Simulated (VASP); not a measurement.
# Cu3Te in VASP: a series of runs

Runs on Cu3Te. Level: PBE. Tasks: single point.

Program: VASP 6.6.1. These are calculated values, not measurements. Logs are shortened: lines on timing, memory, paths and dates and some standing lists are left out, and cuts for length are marked.

## 1. The cell of the first run

It takes space group Pm-3m (No. 221, cubic). The conventional cell has a = 3.947 Å, b = 3.947 Å, c = 3.947 Å, α = 90.00°, β = 90.00°, γ = 90.00°. Within 3.7 Å of Te (site symmetry m-3m) lie 12 Cu at 2.79 Å. Within 3.7 Å of Cu (site symmetry 4/mmm) lie 4 Te at 2.79 Å and 8 Cu at 2.79 Å.

## 2. Single point, PBE

Input file INCAR:

```
SYSTEM = Cu3Te
PREC = Accurate ; ENCUT = 520
EDIFF = 1E-7 ; ISMEAR = -1
SIGMA = 0.05 ; LREAL = .False.
LASPH = .True. ; NELM = 60
ALGO = Fast ; ISIF = 2
LWAVE = .False. ; LCHARG = .True.
GGA = PE ; LELF = .True.
LVHAR = .True. ; NBANDS = 28
```

Input file KPOINTS:

```
Automatic mesh
0
Gamma
  7 7 7
  0 0 0
```

Input file POSCAR:

```
Cu3Te
1.0
    3.9466620000      0.0000000000      0.0000000000
    0.0000000000      3.9466620000      0.0000000000
    0.0000000000      0.0000000000      3.9466620000
Te Cu
1 3
Direct
    0.0000000000      0.0000000000      0.0000000000
    0.5000000000      0.5000000000      0.0000000000
    0.5000000000      0.0000000000      0.5000000000
    0.0000000000      0.5000000000      0.5000000000
```

Potentials or basis: VASP PAW PBE potentials, release 64 (Te, Cu).

Started as:

```sh
$ cat potpaw_PBE.64/Te/POTCAR potpaw_PBE.64/Cu/POTCAR > POTCAR
$ mpirun -np 1 vasp_std > vasp.out
```

OUTCAR:

```text
SYSTEM = Cu3Te
   PREC = Accurate
   ENCUT = 520
   EDIFF = 1E-7
   ISMEAR = -1
   LREAL = .False.
   LASPH = .True.
   NELM = 60
   ISIF = 2
   GGA = PE

 ion  position               nearest neighbor table
   1  0.000  0.000  0.000-   2 2.79   3 2.79   4 2.79   3 2.79   4 2.79   2 2.79   4 2.79   4 2.79
                             2 2.79   3 2.79   3 2.79   2 2.79
   2  0.500  0.500  0.000-   1 2.79   3 2.79   4 2.79   3 2.79   4 2.79   1 2.79   3 2.79   3 2.79
                             1 2.79   4 2.79   4 2.79   1 2.79
   3  0.500  0.000  0.500-   1 2.79   2 2.79   4 2.79   1 2.79   2 2.79   2 2.79   4 2.79   2 2.79
                             1 2.79   4 2.79   1 2.79   4 2.79
   4  0.000  0.500  0.500-   1 2.79   2 2.79   3 2.79   1 2.79   2 2.79   1 2.79   3 2.79   1 2.79
                             2 2.79   3 2.79   2 2.79   3 2.79

  LATTYP: Found a simple cubic cell.
 ALAT       =     3.9466620000

  Lattice vectors:

 A1 = (   3.9466620000,   0.0000000000,   0.0000000000)
 A2 = (   0.0000000000,   3.9466620000,   0.0000000000)
 A3 = (   0.0000000000,   0.0000000000,   3.9466620000)

Analysis of symmetry for initial positions (statically):
=====================================================================
 Subroutine PRICEL returns:
 Original cell was already a primitive cell.

 Routine SETGRP: Setting up the symmetry group for a
 simple cubic supercell.

 Subroutine GETGRP returns: Found 48 space group operations
 (whereof 48 operations were pure point group operations)
 out of a pool of 48 trial point group operations.

The static configuration has the point symmetry O_h .

Analysis of symmetry for dynamics (positions and initial velocities):
=====================================================================
 Subroutine PRICEL returns:
 Original cell was already a primitive cell.

 Routine SETGRP: Setting up the symmetry group for a
 simple cubic supercell.

 Subroutine GETGRP returns: Found 48 space group operations
 (whereof 48 operations were pure point group operations)
 out of a pool of 48 trial point group operations.

The dynamic configuration has the point symmetry O_h .

 Subroutine INISYM returns: Found 48 space group operations
 (whereof 48 operations are pure point group operations),
 and found     1 'primitive' translations

----------------------------------------------------------------------------------------

                                     Primitive cell

  volume of cell :      61.4738

  direct lattice vectors                    reciprocal lattice vectors
     3.946662000  0.000000000  0.000000000     0.253378678  0.000000000  0.000000000
     0.000000000  3.946662000  0.000000000     0.000000000  0.253378678  0.000000000
     0.000000000  0.000000000  3.946662000     0.000000000  0.000000000  0.253378678

  length of vectors
     3.946662000  3.946662000  3.946662000     0.253378678  0.253378678  0.253378678

  position of ions in fractional coordinates (direct lattice)
     0.000000000  0.000000000  0.000000000
     0.500000000  0.500000000  0.000000000
     0.500000000  0.000000000  0.500000000
     0.000000000  0.500000000  0.500000000

  ion indices of the primitive-cell ions
   primitive index   ion index
                 1           1
                 2           2
                 3           3
                 4           4

----------------------------------------------------------------------------------------

 KPOINTS: Automatic mesh

Automatic generation of k-mesh.
 Grid dimensions read from file:
 generate k-points for:    7    7    7

 Generating k-lattice:

  Cartesian coordinates                     Fractional coordinates (reciprocal lattice)
     0.036196954  0.000000000  0.000000000     0.142857143  0.000000000  0.000000000
     0.000000000  0.036196954  0.000000000     0.000000000  0.142857143  0.000000000
     0.000000000  0.000000000  0.036196954     0.000000000  0.000000000  0.142857143

  Length of vectors
     0.036196954  0.036196954  0.036196954

  Shift w.r.t. Gamma in fractional coordinates (k-lattice)
     0.000000000  0.000000000  0.000000000

 Subroutine IBZKPT returns following result:
 ===========================================

 Found     20 irreducible k-points:

 Following reciprocal coordinates:
            Coordinates               Weight
  0.000000  0.000000  0.000000      1.000000
  0.142857  0.000000  0.000000      6.000000
  0.285714  0.000000  0.000000      6.000000
  0.428571  0.000000  0.000000      6.000000
  0.142857  0.142857  0.000000     12.000000
  0.285714  0.142857  0.000000     24.000000
[... 12 lines left out ...]
  0.428571  0.428571  0.285714     24.000000
  0.428571  0.428571  0.428571      8.000000
   k-points           NKPTS =     20   k-points in BZ     NKDIM =     20   number of bands    NBANDS=     28
   number of dos      NEDOS =    301   number of ions     NIONS =      4
   total plane-waves  NPLWV =  27000
   dimension x,y,z NGX =    30 NGY =   30 NGZ =   30
   dimension x,y,z NGXF=    60 NGYF=   60 NGZF=   60
   ions per type =               1   3
   NGX,Y,Z   is equivalent  to a cutoff of  12.64, 12.64, 12.64 a.u.
   NGXF,Y,Z  is equivalent  to a cutoff of  25.27, 25.27, 25.27 a.u.
 SYSTEM =  Cu3Te
   PREC   = accura    normal or accurate (medium, high low for compatibility)
   ISTART =      0    job   : 0-new  1-cont  2-samecut
   ICHARG =      2    charge: 1-file 2-atom 10-const
   ISPIN  =      1    spin polarized calculation?
   LNONCOLLINEAR =      F non collinear calculations
   LSORBIT =      F    spin-orbit coupling
   LASPH  =      T    aspherical Exc in radial PAW
   ENCUT  =  520.0 eV  38.22 Ry    6.18 a.u.   7.34  7.34  7.34*2*pi/ulx,y,z
   NELM   =     60;   NELMIN=  2; NELMDL= -5     # of ELM steps
   EDIFF  = 0.1E-06   stopping-criterion for ELM
   LREAL  =      F    real-space projection
   EDIFFG = 0.1E-05   stopping-criterion for IOM
   NSW    =      0    number of steps for IOM
   IBRION =     -1    ionic relax: 0-MD 1-quasi-New 2-CG
   NFREE  =      0    steps in history (QN), initial steepest desc. (CG)
   ISIF   =      2    stress and relaxation
   ISYM   =      2    0-nonsym 1-usesym 2-fastsym
   POTIM  = 0.5000    time-step for ionic-motion
   TEBEG  =    0.0;   TEEND  =   0.0 temperature during run
   PSTRESS=    0.0 pullay stress
   NELECT =      39.0000    total number of electrons
   NUPDOWN=      -1.0000    fix difference up-down
   EMIN   =  10.00;   EMAX   =-10.00  energy-range for DOS
   EFERMI =   0.00;   METHOD = LEGACY
   ISMEAR =    -1;   SIGMA  =   0.05  broadening in eV -4-tet -1-fermi 0-gaus
   EFERMI_NEDOS =   21; number of points for ismear=-14 and -15
   IALGO  =     68    algorithm
   IMIX   =      4    mixing-type and parameters
     AMIX     =   0.40;   BMIX     =  1.00
     AMIX_MAG =   1.60;   BMIX_MAG =  1.00
  volume/ion in A,a.u.               =      15.37       103.71
  Fermi-wavevector in a.u.,A,eV,Ry     =   1.406694  2.658267 26.923062  1.978789
  Thomas-Fermi vector in A             =   2.529029
   LORBIT       =      0    0 simple, 1 ext, 2 COOP (PROOUT), +10 PAW based schemes
   GGA     = PE    functional components
   LHFCALC =     F    Hartree Fock is set to
   AEXX    =    0.0000 exact exchange contribution
   IVDW    =     0    specifies the selected vdW correction
   LEPSILON=     F    determine dielectric tensor
   LRPA    =     F    only Hartree local field effects (RPA)
 non-spin polarized calculation
 RMM-DIIS sequential band-by-band and
  energy-cutoff  :      520.00
  volume of cell :       61.47
 maximum number of plane-waves:      1675
 NGX is ok and might be reduce to    30
   NGX = 15   NGY = 15   NGZ = 15

 number of electron      39.0000098 magnetization

 Free energy of the ion-electron system (eV)
  ---------------------------------------------------
  ext. energy  EPLUGINS =         0.00000000
  ---------------------------------------------------
  free energy    TOTEN  =       -13.75076885 eV

  energy without entropy =      -13.74070612  energy(sigma->0) =      -13.74573748

 E-fermi :   9.0001     XC(G=0): -11.7895

 val. band max:        8.9823920922   @ k =   0.2857   0.2857   0.2857
 cond. band min:       9.0492558146   @ k =   0.1429   0.1429   0.0000
 fundamental gap:      0.0668637224
 Fermi energy:         9.0000583202

 k-point     1 :       0.0000    0.0000    0.0000
  band No.  band energies     occupation
      1      -5.0770      2.00000
      2       3.7797      2.00000
      3       4.5827      2.00000
      4       4.5827      2.00000
      5       4.8921      2.00000
      6       4.8921      2.00000
[... 20 lines left out ...]
     27      17.3496      0.00000
     28      17.3496      0.00000

 k-point     2 :       0.1429    0.0000    0.0000
  band No.  band energies     occupation
      1      -4.9417      2.00000
      2       3.2454      2.00000
      3       4.1757      2.00000
      4       4.6472      2.00000
      5       4.6472      2.00000
      6       4.6831      2.00000
[... 20 lines left out ...]
     27      16.8892      0.00000
     28      16.8892      0.00000

 k-point     3 :       0.2857    0.0000    0.0000
  band No.  band energies     occupation
      1      -4.5890      2.00000
      2       1.7554      2.00000
      3       4.3194      2.00000
      4       4.3194      2.00000
      5       4.3668      2.00000
      6       4.9473      2.00000
[... 20 lines left out ...]
     27      17.2888      0.00000
     28      17.2888      0.00000

 k-point     4 :       0.4286    0.0000    0.0000
  band No.  band energies     occupation
      1      -4.2308      2.00000
      2       0.7220      2.00000
      3       4.1380      2.00000
      4       4.1380      2.00000
      5       4.6251      2.00000
      6       5.0906      2.00000
[... 454 lines left out ...]
     27      19.4907      0.00000
     28      20.0301      0.00000

 k-point    19 :       0.4286    0.4286    0.2857
  band No.  band energies     occupation
      1      -3.3105      2.00000
      2       2.3185      2.00000
      3       2.5245      2.00000
      4       3.5439      2.00000
      5       4.5498      2.00000
      6       4.9538      2.00000
[... 20 lines left out ...]
     27      20.3725      0.00000
     28      20.4586      0.00000

 k-point    20 :       0.4286    0.4286    0.4286
  band No.  band energies     occupation
      1      -3.1483      2.00000
      2       2.8255      2.00000
      3       3.1684      2.00000
      4       3.1684      2.00000
      5       4.4979      2.00000
      6       4.4979      2.00000
[... 20 lines left out ...]
     27      22.3304      0.00000
     28      22.3321      0.00000

------------------------ aborting loop because EDIFF is reached ----------------------------------------

  FORCE on cell =-STRESS in cart. coord.  units (eV):
  Direction    XX          YY          ZZ          XY          YZ          ZX
  --------------------------------------------------------------------------------------
  -------------------------------------------------------------------------------------
  Total        0.4897113      0.4897113      0.4897113     -0.0000000      0.0000000     -0.0000000
  in kB       12.7632378     12.7632378     12.7632378     -0.0000000      0.0000000     -0.0000000
  external PRESSURE =      12.7632378 kB  Pullay stress =       0.0000000 kB

 VOLUME and BASIS-vectors are now :
 -----------------------------------------------------------------------------
  energy-cutoff  :      520.00
  volume of cell :       61.47
      direct lattice vectors                 reciprocal lattice vectors
     3.946662000  0.000000000  0.000000000     0.253378678  0.000000000  0.000000000
     0.000000000  3.946662000  0.000000000     0.000000000  0.253378678  0.000000000
     0.000000000  0.000000000  3.946662000     0.000000000  0.000000000  0.253378678

 POSITION                                       TOTAL-FORCE (eV/Angst)
 -----------------------------------------------------------------------------------
      0.00000      0.00000      0.00000         0.000000      0.000000      0.000000
      1.97333      1.97333      0.00000         0.000000      0.000000      0.000000
      1.97333      0.00000      1.97333         0.000000      0.000000      0.000000
      0.00000      1.97333      1.97333         0.000000      0.000000      0.000000
 -----------------------------------------------------------------------------------
    total drift:                                0.000000      0.000000     -0.000000

  FREE ENERGIE OF THE ION-ELECTRON SYSTEM (eV)
  ---------------------------------------------------
  free  energy   TOTEN  =       -13.7507688533 eV

  energy  without entropy=      -13.7407061150  energy(sigma->0) =      -13.74573748
```

It took 85 s on 1 thread of Intel Xeon Platinum 8259CL at 2.50GHz (Skylake/Cascade Lake), shared host; peak memory 0.17 GiB.

Results:

- Free energy: -13.7508 eV
- Pressure: 1.3 GPa

Caveat: spin-orbit coupling is left out, which moves the levels of the heavy elements.

## 3. Single point, PBE

Input file INCAR:

```
PREC = Accurate
ENCUT = 520
EDIFF = 1E-7
ISMEAR = -1
SIGMA = 0.05
LREAL = False
LASPH = True
NELM = 100
ALGO = Fast
ISIF = 2
LWAVE = False
LCHARG = False
GGA = PE
NBANDS = 28
```

Input file KPOINTS:

```
Automatic mesh
0
Gamma
  7 7 7
```

POSCAR is that of step 2.

Potentials or basis: VASP PAW PBE potentials, release 64 (Te, Cu).

Started as:

```sh
$ cat potpaw_PBE.64/Te/POTCAR potpaw_PBE.64/Cu/POTCAR > POTCAR
$ mpirun -np 1 vasp_std > vasp.out
```

It took 69 s on 1 thread of Intel Xeon Platinum 8259CL at 2.50GHz (Skylake/Cascade Lake), shared host; peak memory 0.18 GiB.

Results (log left out):

```yaml
Free_energy: -13.7508 eV
Pressure: 1.3 GPa
```

Levels at points of the mesh, in eV from the Fermi level:
```
           k point  band 17  band 18  band 19  band 20  band 21  band 22  band 23  band 24
(0.00, 0.00, 0.00)    -2.31    -2.31    -2.31    -1.33     2.54     2.54     5.94     5.94
```

Caveat: spin-orbit coupling is left out, which moves the levels of the heavy elements.

## 4. Single point, PBE

This run uses another cell than the first one, of 15.68 Å³/atom, 1.020 times its volume.

Input file INCAR:

```
SYSTEM = Cu3Te
PREC = Accurate
ENCUT = 520
EDIFF = 1E-6
ISMEAR = -1
SIGMA = 0.05
LREAL = .FALSE.
LASPH = .TRUE.
NELM = 80
ALGO = Normal
ISIF = 2
LWAVE = .FALSE.
LCHARG = .FALSE.
GGA = PE
NBANDS = 28
```

Input file KPOINTS:

```
Automatic mesh
0
G
  7 7 7
  0 0 0
```

Input file POSCAR:

```
Cu3Te
1.0
    3.9727995962      0.0000000000      0.0000000000
    0.0000000000      3.9727995962      0.0000000000
    0.0000000000      0.0000000000      3.9727995962
Te Cu
1 3
Direct
    0.0000000000      0.0000000000      0.0000000000
    0.5000000000      0.5000000000      0.0000000000
    0.5000000000      0.0000000000      0.5000000000
    0.0000000000      0.5000000000      0.5000000000
```

Started as:

```sh
$ cat potpaw_PBE.64/Te/POTCAR potpaw_PBE.64/Cu/POTCAR > POTCAR
$ mpirun -np 1 vasp_std > vasp.out
```

It took 40 s on 1 thread of Intel Xeon Platinum 8259CL at 2.50GHz (Skylake/Cascade Lake), shared host; peak memory 0.18 GiB.

Results (log left out):

```
Free energy : -13.7535 eV
Pressure    : -0.3 GPa
```

Levels at points of the mesh, in eV from the Fermi level:
```csv
k point,band 15,band 16,band 17,band 18,band 19,band 20,band 21,band 22,band 23,band 24
"(0.00, 0.00, 0.00)",-2.60,-2.39,-2.25,-2.25,-2.25,-1.36,2.53,2.53,5.89,5.89
```

Caveat: spin-orbit coupling is left out, which moves the levels of the heavy elements.

## 5. Single point, PBE

This run uses another cell than the first one, of 15.98 Å³/atom, 1.040 times its volume.

Input file INCAR:

```
ALGO = Fast
EDIFF = 1E-6
ENCUT = 520
GGA = PE
ISIF = 2
ISMEAR = -1
LASPH = T
LCHARG = F
LREAL = F
LWAVE = F
NBANDS = 28
NELM = 100
PREC = Accurate
SIGMA = 0.05
```

Input file KPOINTS:

```
k-points
0
Gamma
  7 7 7
```

Input file POSCAR:

```
Cu3Te
1.0
    3.9985977190      0.0000000000      0.0000000000
    0.0000000000      3.9985977190      0.0000000000
    0.0000000000      0.0000000000      3.9985977190
Te Cu
1 3
Direct
    0.0000000000      0.0000000000      0.0000000000
    0.5000000000      0.5000000000      0.0000000000
    0.5000000000      0.0000000000      0.5000000000
    0.0000000000      0.5000000000      0.5000000000
```

Started as:

```sh
$ cat potpaw_PBE.64/Te/POTCAR potpaw_PBE.64/Cu/POTCAR > POTCAR
$ mpirun -np 1 vasp_std > vasp.out
```

It took 52 s on 1 thread of Intel Xeon Platinum 8259CL at 2.50GHz (Skylake/Cascade Lake), shared host; peak memory 0.18 GiB.

The run converged. Its results:

- Free energy: -13.7425 eV
- Pressure: -2.3 GPa

Levels at points of the mesh, in eV from the Fermi level:
| k point | band 16 | band 17 | band 18 | band 19 | band 20 | band 21 | band 22 | band 23 | band 24 | band 25 |
| --- | --- | --- | --- | --- | --- | --- | --- | --- | --- | --- |
| (0.00, 0.00, 0.00) | -2.32 | -2.18 | -2.18 | -2.18 | -1.40 | 2.52 | 2.52 | 5.85 | 5.85 | 5.85 |

Caveat: spin-orbit coupling is left out, which moves the levels of the heavy elements.

(Part 1 of 2 ends here.)
